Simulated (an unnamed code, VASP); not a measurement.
**One calculation of Pt, two programs**

```xyz
1
Lattice="2.6034 0.0000 0.0000 0.0000 2.6034 0.0000 0.0000 0.0000 2.6034" Properties=species:S:1:pos:R:3 pbc="T T T"
Pt    0.0000    0.0000    0.0000
```

Alike in both runs: task single point; functional r2SCAN; k mesh 20 × 20 × 20; occupations fermi-dirac, width 0.05 eV; collinear spin.

```csv
,VASP,unnamed code
version,VASP 6.6.1,unnamed code
potentials or method,"VASP PAW PBE potentials, release 64 (Pt)","plane waves (500 eV) with PAW, scalar-relativistic"
plane-wave cutoff (eV),550,500
valence electrons in the cell,10,18
```

|  | VASP | unnamed code | unnamed code less VASP |
| --- | --- | --- | --- |
| net moment per atom (μB) | 0.00 | 0.00 | 0.000 |

VASP's potentials were made for PBE, not for r2SCAN. The functional is the same, so the differences come from potentials, cutoffs and numerics. VASP's potentials hold 10 valence electrons a cell and the unnamed code's 18, so a difference there can come from the potentials and not from the codes. The unnamed code's warnings: seeded moment not kept, stability check not made.

Neither program's run includes spin-orbit coupling.
